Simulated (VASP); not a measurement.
# ZrGeO (P4/nmm) in VASP: single point with PBE

Aim: the single point of ZrGeO with PBE.

Everything below comes from runs of VASP 6.6.1. Logs are shortened: lines on timing, memory, paths and dates and some standing lists are left out, and cuts for length are marked.

## 1. The cell of the first run

Symmetry: P4/nmm, No. 129, tetragonal system. The conventional cell has a = 3.571 Å, b = 3.571 Å, c = 8.044 Å, α = 90.00°, β = 90.00°, γ = 90.00°. Within 3.6 Å of Zr (site symmetry 4mm) lie 5 O at 2.66 to 2.86 Å and 4 Ge at 2.81 Å and 4 Zr at 3.57 Å. Within 3.6 Å of O (site symmetry 4mm) lie 5 Zr at 2.66 to 2.86 Å and 8 O at 3.23 to 3.57 Å and 4 Ge at 3.51 Å. Within 3.3 Å of Ge (site symmetry -4m2) lie 4 Ge at 2.52 Å and 4 Zr at 2.81 Å.

## 2. Single point, PBE

POSCAR reads:

```
ZrGeO
1.0
    3.5706190000      0.0000000000      0.0000000000
    0.0000000000      3.5706190000      0.0000000000
    0.0000000000      0.0000000000      8.0440360000
Zr O Ge
2 2 2
Direct
    0.0000000000      0.5000000000      0.2700000000
    0.5000000000      0.0000000000      0.7300000000
    0.0000000000      0.5000000000      0.6250000000
    0.5000000000      0.0000000000      0.3750000000
    0.0000000000      0.0000000000      0.0000000000
    0.5000000000      0.5000000000      0.0000000000
```

INCAR.step1 reads:

```
PREC = Accurate ; ENCUT = 520
EDIFF = 1E-6 ; ISMEAR = 0
SIGMA = 0.0736 ; LREAL = F
LASPH = T ; NELM = 80
ALGO = Normal ; ISIF = 2
LWAVE = F ; LCHARG = T
LMAXMIX = 4 ; GGA = PE
NBANDS = 41
```

KPOINTS.step1 reads:

```
regular mesh
0
Gamma
  9 9 4
```

INCAR.step2 reads:

```
PREC = Accurate ; ENCUT = 520
EDIFF = 1E-6 ; ISMEAR = -5
SIGMA = 0.0736 ; LREAL = F
LASPH = T ; NELM = 80
ALGO = Normal ; ISIF = 2
LWAVE = F ; LCHARG = F
LMAXMIX = 4 ; GGA = PE
LORBIT = 11 ; NEDOS = 2001
ICHARG = 11
```

KPOINTS.step2 reads:

```
regular mesh
0
Gamma
  14 14 6
```

Potentials or basis: VASP PAW PBE potentials, release 64 (Zr_sv, O, Ge_d).

Run with:

```bash
$ cat potpaw_PBE.64/Zr_sv/POTCAR potpaw_PBE.64/O/POTCAR potpaw_PBE.64/Ge_d/POTCAR > POTCAR
$ cp INCAR.step1 INCAR
$ cp KPOINTS.step1 KPOINTS
$ mpirun -np 1 vasp_std > vasp.out
$ cp INCAR.step2 INCAR
$ cp KPOINTS.step2 KPOINTS
$ mpirun -np 1 vasp_std > vasp.out
```

OUTCAR:

```text
PREC = Accurate
   ENCUT = 520
   EDIFF = 1E-6
   ISMEAR = -5
   LREAL = F
   LASPH = T
   NELM = 80
   ISIF = 2
   GGA = PE
   LORBIT = 11
   ICHARG = 11

 ion  position               nearest neighbor table
   1  0.000  0.500  0.270-   4 2.66   4 2.66   4 2.66   4 2.66   5 2.81   6 2.81   6 2.81   5 2.81
                             3 2.86
   2  0.500  0.000  0.730-   3 2.66   3 2.66   3 2.66   3 2.66   6 2.81   6 2.81   5 2.81   5 2.81
                             4 2.86
   3  0.000  0.500  0.625-   2 2.66   2 2.66   2 2.66   2 2.66   1 2.86
   4  0.500  0.000  0.375-   1 2.66   1 2.66   1 2.66   1 2.66   2 2.86
   5  0.000  0.000  0.000-   6 2.52   6 2.52   6 2.52   6 2.52   2 2.81   2 2.81   1 2.81   1 2.81

   6  0.500  0.500  0.000-   5 2.52   5 2.52   5 2.52   5 2.52   2 2.81   1 2.81   1 2.81   2 2.81

  LATTYP: Found a simple tetragonal cell.
 ALAT       =     3.5706190000
 C/A-ratio  =     2.2528407539

  Lattice vectors:

 A1 = (   3.5706190000,   0.0000000000,   0.0000000000)
 A2 = (   0.0000000000,   3.5706190000,   0.0000000000)
 A3 = (   0.0000000000,   0.0000000000,   8.0440360000)

Analysis of symmetry for initial positions (statically):
=====================================================================
 Subroutine PRICEL returns:
 Original cell was already a primitive cell.

 Routine SETGRP: Setting up the symmetry group for a
 simple tetragonal supercell.

 Subroutine GETGRP returns: Found 16 space group operations
 (whereof  8 operations were pure point group operations)
 out of a pool of 16 trial point group operations.

The static configuration has the point symmetry D_2d.
 The point group associated with its full space group is D_4h.

Analysis of symmetry for dynamics (positions and initial velocities):
=====================================================================
 Subroutine PRICEL returns:
 Original cell was already a primitive cell.

 Routine SETGRP: Setting up the symmetry group for a
 simple tetragonal supercell.

 Subroutine GETGRP returns: Found 16 space group operations
 (whereof  8 operations were pure point group operations)
 out of a pool of 16 trial point group operations.

The dynamic configuration has the point symmetry D_2d.
 The point group associated with its full space group is D_4h.

 Subroutine INISYM returns: Found 16 space group operations
 (whereof  8 operations are pure point group operations),
 and found     1 'primitive' translations

----------------------------------------------------------------------------------------
[... 118 lines left out ...]
   ISMEAR =    -5;   SIGMA  =   0.07  broadening in eV -4-tet -1-fermi 0-gaus
   EFERMI_NEDOS =   21; number of points for ismear=-14 and -15
   IALGO  =     38    algorithm
   IMIX   =      4    mixing-type and parameters
     AMIX     =   0.40;   BMIX     =  1.00
     AMIX_MAG =   1.60;   BMIX_MAG =  1.00
  volume/ion in A,a.u.               =      17.09       115.35
  Fermi-wavevector in a.u.,A,eV,Ry     =   1.398990  2.643707 26.628940  1.957172
  Thomas-Fermi vector in A             =   2.522093
   LORBIT       =     11    0 simple, 1 ext, 2 COOP (PROOUT), +10 PAW based schemes
   GGA     = PE    functional components
   LHFCALC =     F    Hartree Fock is set to
   AEXX    =    0.0000 exact exchange contribution
   IVDW    =     0    specifies the selected vdW correction
   LEPSILON=     F    determine dielectric tensor
   LRPA    =     F    only Hartree local field effects (RPA)
 non-spin polarized calculation
 Fermi weights with tetrahedron method with Bloechl corrections
  energy-cutoff  :      520.00
  volume of cell :      102.56
 maximum number of plane-waves:      2806
 NGX is ok and might be reduce to    28

 number of electron      63.9999977 magnetization

 Free energy of the ion-electron system (eV)
  ---------------------------------------------------
  ext. energy  EPLUGINS =         0.00000000
  ---------------------------------------------------
  free energy    TOTEN  =       -43.27315837 eV

  energy without entropy =      -43.27315837  energy(sigma->0) =      -43.27315837

 E-fermi :   7.1318     XC(G=0): -10.8867

 val. band max:        7.1313273322   @ k =   0.4286   0.0000   0.5000
 cond. band min:       7.1319210449   @ k =   0.3571   0.0714   0.0000
 fundamental gap:      0.0005937127
 Fermi energy:         7.1318172995

 k-point     1 :       0.0000    0.0000    0.0000
  band No.  band energies     occupation
      1     -43.1256      2.00000
      2     -43.1244      2.00000
      3     -21.1423      2.00000
      4     -21.1078      2.00000
      5     -20.9731      2.00000
      6     -20.9731      2.00000
[... 973 lines left out ...]
     37       9.2040      0.00000
     38       9.5510      0.00000

 [... further k-points ...]

------------------------ aborting loop because EDIFF is reached ----------------------------------------

  FORCE on cell =-STRESS in cart. coord.  units (eV):
  Direction    XX          YY          ZZ          XY          YZ          ZX
  --------------------------------------------------------------------------------------
  -------------------------------------------------------------------------------------
  Total      -10.1344644    -10.1344644     -7.4409134      0.0000000      0.0000000     -0.0000000
  in kB     -158.3253135   -158.3253135   -116.2454077      0.0000000      0.0000000     -0.0000000
  external PRESSURE =    -144.2986782 kB  Pullay stress =       0.0000000 kB

 VOLUME and BASIS-vectors are now :
 -----------------------------------------------------------------------------
  energy-cutoff  :      520.00
  volume of cell :      102.56
      direct lattice vectors                 reciprocal lattice vectors
     3.570619000  0.000000000  0.000000000     0.280063485  0.000000000  0.000000000
     0.000000000  3.570619000  0.000000000     0.000000000  0.280063485  0.000000000
     0.000000000  0.000000000  8.044036000     0.000000000  0.000000000  0.124315704

 POSITION                                       TOTAL-FORCE (eV/Angst)
 -----------------------------------------------------------------------------------
      0.00000      1.78531      2.17189         0.000000     -0.000000      3.191021
      1.78531      0.00000      5.87215         0.000000      0.000000     -3.191021
      0.00000      1.78531      5.02752        -0.000000      0.000000      0.930711
      1.78531      0.00000      3.01651         0.000000      0.000000     -0.930711
      0.00000      0.00000      0.00000        -0.000000      0.000000     -0.000000
      1.78531      1.78531      0.00000         0.000000     -0.000000     -0.000000
 -----------------------------------------------------------------------------------
    total drift:                               -0.000000      0.000000      0.000000

  FREE ENERGIE OF THE ION-ELECTRON SYSTEM (eV)
  ---------------------------------------------------
  free  energy   TOTEN  =       -43.2731583724 eV

  energy  without entropy=      -43.2731583724  energy(sigma->0) =      -43.27315837

 total charge

# of ion       s       p       d       tot
------------------------------------------
    1        2.126   5.963   1.409   9.498
    2        2.126   5.963   1.409   9.498
    3        1.562   3.264   0.000   4.826
    4        1.562   3.264   0.000   4.826
    5        1.132   1.370  10.062  12.564
    6        1.132   1.370  10.062  12.564
--------------------------------------------------
tot          9.641  21.193  22.942  53.775
```

OUTCAR.step1:

```text
PREC = Accurate
   ENCUT = 520
   EDIFF = 1E-6
   ISMEAR = 0
   LREAL = F
[... 1299 lines left out ...]
      0.00000      1.78531      5.02752         0.000000     -0.000000      0.926650
      1.78531      0.00000      3.01651        -0.000000      0.000000     -0.926650
      0.00000      0.00000      0.00000        -0.000000      0.000000      0.000000
      1.78531      1.78531      0.00000        -0.000000     -0.000000      0.000000
 -----------------------------------------------------------------------------------
    total drift:                                0.000000      0.000000      0.000000

  FREE ENERGIE OF THE ION-ELECTRON SYSTEM (eV)
  ---------------------------------------------------
  free  energy   TOTEN  =       -43.2779017819 eV

  energy  without entropy=      -43.2763418089  energy(sigma->0) =      -43.27712180
```

Wall time 3.8 min (1 thread of Intel Xeon 6975P-C (Granite Rapids), shared host); peak memory 0.55 GiB.

Results:

```yaml
Valence_electrons_inside_the_program's_atomic_spheres: Zr 9.50; O 4.83; Ge 12.56
```

Levels at points of the mesh, in eV from the Fermi level:
| k point | band 30 | band 31 | band 32 | band 33 | band 34 | band 35 |
| --- | --- | --- | --- | --- | --- | --- |
| (0.00, 0.00, 0.00) | -2.45 | -1.80 | -1.79 | 0.23 | 0.63 | 0.82 |
| (0.50, 0.00, 0.00) | -1.81 | -0.40 | -0.40 | 0.04 | 0.04 | 2.40 |
| (0.50, 0.50, 0.00) | -3.13 | -2.32 | -2.32 | 1.58 | 1.58 | 2.57 |
| (0.00, 0.00, 0.50) | -2.42 | -2.42 | -1.89 | 0.60 | 0.87 | 0.98 |
| (0.50, 0.00, 0.50) | -1.96 | -0.30 | -0.30 | 0.12 | 0.12 | 2.10 |
| (0.50, 0.50, 0.50) | -2.99 | -2.30 | -2.30 | 0.80 | 0.80 | 2.59 |
